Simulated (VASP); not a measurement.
# BP (I-4m2) in VASP: a series of runs

BP is run at these levels: PBE; tasks: single point.

Everything below comes from runs of VASP 6.6.1. Logs are shortened: lines on timing, memory, paths and dates and some standing lists are left out, and cuts for length are marked.

### Step 1. The cell of the first run

The structure is tetragonal, space group I-4m2 (No. 119). Conventional cell: a = 3.209 Å, b = 3.209 Å, c = 4.583 Å, α = 90.00°, β = 90.00°, γ = 90.00°. B (site symmetry -4m2) has 4 P at 1.97 Å within 2.6 Å. P (site symmetry -4m2) has 4 B at 1.97 Å within 2.6 Å.

### Step 2. Single point, PBE

Input file INCAR:

```
  PREC = Accurate
  ENCUT = 500
  EDIFF = 1E-6
  ISMEAR = 0
  SIGMA = 0.05
  LREAL = F
  LASPH = T
  NELM = 120
  ALGO = Normal
  ISIF = 2
  LWAVE = F
  LCHARG = F
  GGA = PE
  NBANDS = 11
  GGA_COMPAT = F
```

Input file KPOINTS:

```
Automatic mesh
0
Gamma
  8 8 8
```

Input file POSCAR:

```
BP
1.0
    0.0000000000      2.2690000000      2.2916900000
    2.2690000000      0.0000000000      2.2916900000
    2.2690000000      2.2690000000      0.0000000000
B P
1 1
Direct
    0.0000000000      0.0000000000      0.0000000000
    0.2500000000      0.2500000000      0.2500000000
```

Potentials or basis: VASP PAW PBE potentials, release 64 (B, P).

Launch:

```bash
$ cat potpaw_PBE.64/B/POTCAR potpaw_PBE.64/P/POTCAR > POTCAR
$ mpirun -np 1 vasp_std > vasp.out
```

OUTCAR:

```text
PREC = Accurate
   ENCUT = 500
   EDIFF = 1E-6
   ISMEAR = 0
   LREAL = F
   LASPH = T
   NELM = 120
   ISIF = 2
   GGA = PE

 ion  position               nearest neighbor table
   1  0.000  0.000  0.000-   2 1.97   2 1.97   2 1.97   2 1.97
   2  0.250  0.250  0.250-   1 1.97   1 1.97   1 1.97   1 1.97

  LATTYP: Found a body centered tetragonal cell.
 ALAT       =     3.2088505730
 C/A-ratio  =     1.4283556980

  Lattice vectors:

 A1 = (  -2.2690000000,   0.0000000000,   2.2916900000)
 A2 = (   2.2690000000,   0.0000000000,   2.2916900000)
 A3 = (   0.0000000000,   2.2690000000,  -2.2916900000)

Analysis of symmetry for initial positions (statically):
=====================================================================
 Subroutine PRICEL returns:
 Original cell was already a primitive cell.

 Routine SETGRP: Setting up the symmetry group for a
 body centered tetragonal supercell.

 Subroutine GETGRP returns: Found  8 space group operations
 (whereof  8 operations were pure point group operations)
 out of a pool of 16 trial point group operations.

The static configuration has the point symmetry D_2d.

Analysis of symmetry for dynamics (positions and initial velocities):
=====================================================================
 Subroutine PRICEL returns:
 Original cell was already a primitive cell.

 Routine SETGRP: Setting up the symmetry group for a
 body centered tetragonal supercell.

 Subroutine GETGRP returns: Found  8 space group operations
 (whereof  8 operations were pure point group operations)
 out of a pool of 16 trial point group operations.

The dynamic configuration has the point symmetry D_2d.

 Subroutine INISYM returns: Found  8 space group operations
 (whereof  8 operations are pure point group operations),
 and found     1 'primitive' translations

----------------------------------------------------------------------------------------

                                     Primitive cell

  volume of cell :      23.5969

  direct lattice vectors                    reciprocal lattice vectors
     0.000000000  2.269000000  2.291690000    -0.220361393  0.220361393  0.218179597
     2.269000000  0.000000000  2.291690000     0.220361393 -0.220361393  0.218179597
     2.269000000  2.269000000  0.000000000     0.220361393  0.220361393 -0.218179597

  length of vectors
     3.224934737  3.224934737  3.208850573     0.380421639  0.380421639  0.380421639

  position of ions in fractional coordinates (direct lattice)
     0.000000000  0.000000000  0.000000000
     0.250000000  0.250000000  0.250000000

  ion indices of the primitive-cell ions
   primitive index   ion index
                 1           1
                 2           2

----------------------------------------------------------------------------------------

 KPOINTS: Automatic mesh

Automatic generation of k-mesh.
 Grid dimensions read from file:
 generate k-points for:    8    8    8

 Generating k-lattice:

  Cartesian coordinates                     Fractional coordinates (reciprocal lattice)
    -0.027545174  0.027545174  0.027272450     0.125000000 -0.000000000  0.000000000
     0.027545174 -0.027545174  0.027272450    -0.000000000  0.125000000  0.000000000
     0.027545174  0.027545174 -0.027272450     0.000000000  0.000000000  0.125000000

  Length of vectors
     0.047552705  0.047552705  0.047552705

  Shift w.r.t. Gamma in fractional coordinates (k-lattice)
     0.000000000  0.000000000  0.000000000

 Subroutine IBZKPT returns following result:
 ===========================================

 Found     59 irreducible k-points:

 Following reciprocal coordinates:
            Coordinates               Weight
  0.000000  0.000000  0.000000      1.000000
  0.125000  0.000000  0.000000      8.000000
  0.250000  0.000000  0.000000      8.000000
  0.375000  0.000000  0.000000      8.000000
  0.500000  0.000000  0.000000      4.000000
  0.125000  0.125000  0.000000      2.000000
[... 16 lines left out ...]
  0.250000  0.000000  0.125000     16.000000
  0.375000  0.000000  0.125000     16.000000
 [... further k-points ...]
   k-points           NKPTS =     59   k-points in BZ     NKDIM =     59   number of bands    NBANDS=     11
   number of dos      NEDOS =    301   number of ions     NIONS =      2
   total plane-waves  NPLWV =  13824
   dimension x,y,z NGX =    24 NGY =   24 NGZ =   24
   dimension x,y,z NGXF=    48 NGYF=   48 NGZF=   48
   ions per type =               1   1
   NGX,Y,Z   is equivalent  to a cutoff of  12.37, 12.37, 12.43 a.u.
   NGXF,Y,Z  is equivalent  to a cutoff of  24.74, 24.74, 24.87 a.u.
 SYSTEM =  unknown system
   PREC   = accura    normal or accurate (medium, high low for compatibility)
   ISTART =      0    job   : 0-new  1-cont  2-samecut
   ICHARG =      2    charge: 1-file 2-atom 10-const
   ISPIN  =      1    spin polarized calculation?
   LNONCOLLINEAR =      F non collinear calculations
   LSORBIT =      F    spin-orbit coupling
   LASPH  =      T    aspherical Exc in radial PAW
   ENCUT  =  500.0 eV  36.75 Ry    6.06 a.u.   5.88  5.88  5.85*2*pi/ulx,y,z
   NELM   =    120;   NELMIN=  2; NELMDL= -5     # of ELM steps
   EDIFF  = 0.1E-05   stopping-criterion for ELM
   LREAL  =      F    real-space projection
   EDIFFG = 0.1E-04   stopping-criterion for IOM
   NSW    =      0    number of steps for IOM
   IBRION =     -1    ionic relax: 0-MD 1-quasi-New 2-CG
   NFREE  =      0    steps in history (QN), initial steepest desc. (CG)
   ISIF   =      2    stress and relaxation
   ISYM   =      2    0-nonsym 1-usesym 2-fastsym
   POTIM  = 0.5000    time-step for ionic-motion
   TEBEG  =    0.0;   TEEND  =   0.0 temperature during run
   PSTRESS=    0.0 pullay stress
   NELECT =       8.0000    total number of electrons
   NUPDOWN=      -1.0000    fix difference up-down
   EMIN   =  10.00;   EMAX   =-10.00  energy-range for DOS
   EFERMI =   0.00;   METHOD = LEGACY
   ISMEAR =     0;   SIGMA  =   0.05  broadening in eV -4-tet -1-fermi 0-gaus
   EFERMI_NEDOS =   21; number of points for ismear=-14 and -15
   IALGO  =     38    algorithm
   IMIX   =      4    mixing-type and parameters
     AMIX     =   0.40;   BMIX     =  1.00
     AMIX_MAG =   1.60;   BMIX_MAG =  1.00
  volume/ion in A,a.u.               =      11.80        79.62
  Fermi-wavevector in a.u.,A,eV,Ry     =   1.141528  2.157175 17.729561  1.303086
  Thomas-Fermi vector in A             =   2.278228
   LORBIT       =      0    0 simple, 1 ext, 2 COOP (PROOUT), +10 PAW based schemes
   GGA     = PE    functional components
   LHFCALC =     F    Hartree Fock is set to
   AEXX    =    0.0000 exact exchange contribution
   IVDW    =     0    specifies the selected vdW correction
   LEPSILON=     F    determine dielectric tensor
   LRPA    =     F    only Hartree local field effects (RPA)
 non-spin polarized calculation
 Gauss-broadening in eV      SIGMA  =   0.05
  energy-cutoff  :      500.00
  volume of cell :       23.60
 maximum number of plane-waves:       612
   NGX = 11   NGY = 11   NGZ = 11

 number of electron       8.0000000 magnetization

 Free energy of the ion-electron system (eV)
  ---------------------------------------------------
  ext. energy  EPLUGINS =         0.00000000
  ---------------------------------------------------
  free energy    TOTEN  =       -12.92723032 eV

  energy without entropy =      -12.92723032  energy(sigma->0) =      -12.92723032

 E-fermi :   7.5597     XC(G=0): -10.8641

 val. band max:        7.3494084789   @ k =   0.0000   0.0000   0.0000
 cond. band min:       8.5559561982   @ k =   0.3750   0.0000   0.3750
 fundamental gap:      1.2065477192
 Fermi energy:         7.5596586814

 k-point     1 :       0.0000    0.0000    0.0000
  band No.  band energies     occupation
      1      -8.0556      2.00000
      2       7.2513      2.00000
      3       7.3494      2.00000
      4       7.3494      2.00000
      5      10.6844      0.00000
      6      10.6844      0.00000
      7      10.7405      0.00000
      8      14.5383      0.00000
      9      18.7625      0.00000
     10      19.2841      0.00000
     11      19.5470      0.00000

 k-point     2 :       0.1250    0.0000    0.0000
  band No.  band energies     occupation
      1      -7.7768      2.00000
      2       5.4716      2.00000
      3       6.8551      2.00000
      4       6.9301      2.00000
      5      11.2002      0.00000
      6      11.2761      0.00000
      7      11.3259      0.00000
      8      15.3420      0.00000
      9      18.4170      0.00000
     10      18.6158      0.00000
     11      19.5903      0.00000

 k-point     3 :       0.2500    0.0000    0.0000
  band No.  band energies     occupation
      1      -6.9595      2.00000
      2       2.5006      2.00000
      3       6.1588      2.00000
      4       6.2575      2.00000
      5      11.2614      0.00000
      6      12.0539      0.00000
      7      12.0718      0.00000
      8      16.8328      0.00000
      9      18.2235      0.00000
     10      18.2918      0.00000
     11      20.2859      0.00000

 k-point     4 :       0.3750    0.0000    0.0000
  band No.  band energies     occupation
      1      -5.7110      2.00000
      2      -0.2019      2.00000
      3       5.6742      2.00000
      4       5.7934      2.00000
      5      11.0981      0.00000
      6      12.0954      0.00000
      7      12.1664      0.00000
      8      17.4349      0.00000
      9      19.8657      0.00000
     10      19.9201      0.00000
     11      21.0494      0.00000
[... 239 lines left out ...]
 k-point    22 :       0.1250    0.0000    0.1250
  band No.  band energies     occupation
      1      -7.6812      2.00000
      2       6.1025      2.00000
      3       6.1645      2.00000
      4       6.1646      2.00000
      5      10.0615      0.00000
      6      12.2264      0.00000
      7      12.3444      0.00000
      8      14.8282      0.00000
      9      17.7198      0.00000
     10      19.7531      0.00000
     11      19.9529      0.00000

 k-point    23 :       0.2500    0.0000    0.1250
  band No.  band energies     occupation
      1      -7.0389      2.00000
      2       3.5372      2.00000
      3       5.3949      2.00000
      4       5.8249      2.00000
      5      10.3465      0.00000
      6      12.9151      0.00000
      7      13.3499      0.00000
      8      14.3942      0.00000
      9      18.5277      0.00000
     10      19.7882      0.00000
     11      21.1670      0.00000

 k-point    24 :       0.3750    0.0000    0.1250
  band No.  band energies     occupation
      1      -5.9134      2.00000
      2       0.7763      2.00000
      3       4.9859      2.00000
      4       5.0753      2.00000
      5      10.7943      0.00000
      6      12.9433      0.00000
      7      13.4703      0.00000
      8      15.1547      0.00000
      9      19.6935      0.00000
     10      20.9719      0.00000
     11      21.7209      0.00000

 [... further k-points ...]

------------------------ aborting loop because EDIFF is reached ----------------------------------------

  FORCE on cell =-STRESS in cart. coord.  units (eV):
  Direction    XX          YY          ZZ          XY          YZ          ZX
  --------------------------------------------------------------------------------------
  -------------------------------------------------------------------------------------
  Total        0.0278829      0.0278829     -0.3664079      0.0000000     -0.0000000      0.0000000
  in kB        1.8931850      1.8931850    -24.8782908      0.0000000     -0.0000000      0.0000000
  external PRESSURE =      -7.0306403 kB  Pullay stress =       0.0000000 kB

 VOLUME and BASIS-vectors are now :
 -----------------------------------------------------------------------------
  energy-cutoff  :      500.00
  volume of cell :       23.60
      direct lattice vectors                 reciprocal lattice vectors
     0.000000000  2.269000000  2.291690000    -0.220361393  0.220361393  0.218179597
     2.269000000  0.000000000  2.291690000     0.220361393 -0.220361393  0.218179597
     2.269000000  2.269000000  0.000000000     0.220361393  0.220361393 -0.218179597

 POSITION                                       TOTAL-FORCE (eV/Angst)
 -----------------------------------------------------------------------------------
      0.00000      0.00000      0.00000        -0.000000     -0.000000     -0.000000
      1.13450      1.13450      1.14585         0.000000      0.000000      0.000000
 -----------------------------------------------------------------------------------
    total drift:                                0.000000      0.000000      0.000000

  FREE ENERGIE OF THE ION-ELECTRON SYSTEM (eV)
  ---------------------------------------------------
  free  energy   TOTEN  =       -12.9272303218 eV

  energy  without entropy=      -12.9272303218  energy(sigma->0) =      -12.92723032
```

Run time: 5.2 s. Hardware: 1 thread of Intel Xeon 8481C, shared host; peak memory 0.14 GiB.

Results:

- Free energy: -12.9272 eV
- Pressure: -0.7 GPa
- Band gap on the k mesh: 1.21 eV (least direct gap 3.33 eV)

A k mesh can miss the band edges. PBE gaps usually lie below the measured ones, often by a third to a half.

### Step 3. Single point, PBE

This run uses another cell than the first one, of 11.56 Å³/atom.

Input file INCAR:

```
SYSTEM = BP
ALGO = Normal ; EDIFF = 1E-6
ENCUT = 500 ; GGA = PE
GGA_COMPAT = .FALSE. ; ISIF = 2
ISMEAR = 0 ; LASPH = .TRUE.
LCHARG = .FALSE. ; LREAL = .FALSE.
LWAVE = .FALSE. ; NBANDS = 11
NELM = 120 ; PREC = Accurate
SIGMA = 0.05
```

Input file KPOINTS:

```
k-points
0
G
  8 8 8
  0 0 0
```

Input file POSCAR:

```
BP
1.0
    0.0000000000      2.2690000000      2.2463100000
    2.2690000000      0.0000000000      2.2463100000
    2.2690000000      2.2690000000      0.0000000000
B P
1 1
Direct
    0.0000000000      0.0000000000      0.0000000000
    0.2500000000      0.2500000000      0.2500000000
```

Potentials or basis: VASP PAW PBE potentials, release 64 (B, P).

Launch:

```bash
$ cat potpaw_PBE.64/B/POTCAR potpaw_PBE.64/P/POTCAR > POTCAR
$ mpirun -np 1 vasp_std > vasp.out
```

OUTCAR:

```text
SYSTEM = BP
   EDIFF = 1E-6
   ENCUT = 500
   GGA = PE
   ISIF = 2
   ISMEAR = 0
   LASPH = .TRUE.
   LREAL = .FALSE.
   NELM = 120
   PREC = Accurate

 ion  position               nearest neighbor table
   1  0.000  0.000  0.000-   2 1.96   2 1.96   2 1.96   2 1.96
   2  0.250  0.250  0.250-   1 1.96   1 1.96   1 1.96   1 1.96

  LATTYP: Found a body centered tetragonal cell.
 ALAT       =     3.2088505730
 C/A-ratio  =     1.4000714267

  Lattice vectors:

[... 524 lines left out ...]

  FORCE on cell =-STRESS in cart. coord.  units (eV):
  Direction    XX          YY          ZZ          XY          YZ          ZX
  --------------------------------------------------------------------------------------
  -------------------------------------------------------------------------------------
  Total        0.2476142      0.2476142      0.6337254      0.0000000      0.0000000     -0.0000000
  in kB       17.1521082     17.1521082     43.8978233      0.0000000      0.0000000     -0.0000000
  external PRESSURE =      26.0673466 kB  Pullay stress =       0.0000000 kB

 VOLUME and BASIS-vectors are now :
 -----------------------------------------------------------------------------
  energy-cutoff  :      500.00
  volume of cell :       23.13
      direct lattice vectors                 reciprocal lattice vectors
     0.000000000  2.269000000  2.246310000    -0.220361393  0.220361393  0.222587265
     2.269000000  0.000000000  2.246310000     0.220361393 -0.220361393  0.222587265
     2.269000000  2.269000000  0.000000000     0.220361393  0.220361393 -0.222587265

 POSITION                                       TOTAL-FORCE (eV/Angst)
 -----------------------------------------------------------------------------------
      0.00000      0.00000      0.00000         0.000000      0.000000      0.000000
      1.13450      1.13450      1.12315        -0.000000     -0.000000      0.000000
 -----------------------------------------------------------------------------------
    total drift:                                0.000000      0.000000      0.000000

  FREE ENERGIE OF THE ION-ELECTRON SYSTEM (eV)
  ---------------------------------------------------
  free  energy   TOTEN  =       -12.9243251345 eV

  energy  without entropy=      -12.9243251345  energy(sigma->0) =      -12.92432513
```

OSZICAR:

```text
N       E                     dE             d eps       ncg     rms          rms(c)
DAV:   1     0.983625488104E+01    0.98363E+01   -0.39925E+03  1317   0.641E+02
DAV:   2    -0.130310673867E+02   -0.22867E+02   -0.21387E+02  1772   0.109E+02
DAV:   3    -0.136517779087E+02   -0.62071E+00   -0.61936E+00  1638   0.157E+01
DAV:   4    -0.136540143004E+02   -0.22364E-02   -0.22362E-02  1506   0.112E+00
DAV:   5    -0.136540261202E+02   -0.11820E-04   -0.11820E-04  1591   0.808E-02    0.731E+00
DAV:   6    -0.130258031933E+02    0.62822E+00   -0.14194E+00  1469   0.518E+00    0.394E+00
DAV:   7    -0.129317486629E+02    0.94055E-01   -0.24283E-01  1636   0.245E+00    0.134E+00
DAV:   8    -0.129237982108E+02    0.79505E-02   -0.27181E-02  1498   0.942E-01    0.197E-01
DAV:   9    -0.129241168256E+02   -0.31861E-03   -0.71566E-04  1510   0.181E-01    0.128E-01
DAV:  10    -0.129243135140E+02   -0.19669E-03   -0.24818E-04  1457   0.989E-02    0.287E-02
DAV:  11    -0.129243241684E+02   -0.10654E-04   -0.11697E-05  1644   0.224E-02    0.344E-02
DAV:  12    -0.129243251345E+02   -0.96609E-06   -0.48289E-06  1466   0.107E-02
   1 F= -.12924325E+02 E0= -.12924325E+02  d E =-.282583E-14
```

Run time: 6.5 s. Hardware: 1 thread of Intel Xeon 8481C, shared host; peak memory 0.14 GiB.

Results:

```yaml
Free_energy: -12.9243 eV
Pressure: 2.6 GPa
Band_gap_on_the_k_mesh: 1.10 eV (least direct gap 3.31 eV)
```

Levels at points of the mesh, in eV from the valence-band top:
| k point | band 1 | band 2 | band 3 | band 4 | band 5 | band 6 | band 7 | band 8 |
| --- | --- | --- | --- | --- | --- | --- | --- | --- |
| (0.00, 0.00, 0.00) | -15.62 | -0.10 | -0.10 | 0.00 | 3.31 | 3.37 | 3.37 | 7.46 |
| (0.50, 0.00, 0.00) | -12.25 | -9.17 | -1.90 | -1.77 | 3.76 | 4.60 | 4.72 | 10.10 |
| (0.50, 0.50, 0.00) | -10.64 | -8.64 | -4.29 | -4.29 | 1.17 | 1.49 | 12.15 | 12.15 |
| (0.50, 0.00, 0.50) | -10.74 | -8.73 | -4.19 | -4.17 | 1.28 | 1.63 | 12.04 | 12.26 |

A k mesh can miss the band edges. A hybrid or GW would open this gap; PBE tends to underestimate it.
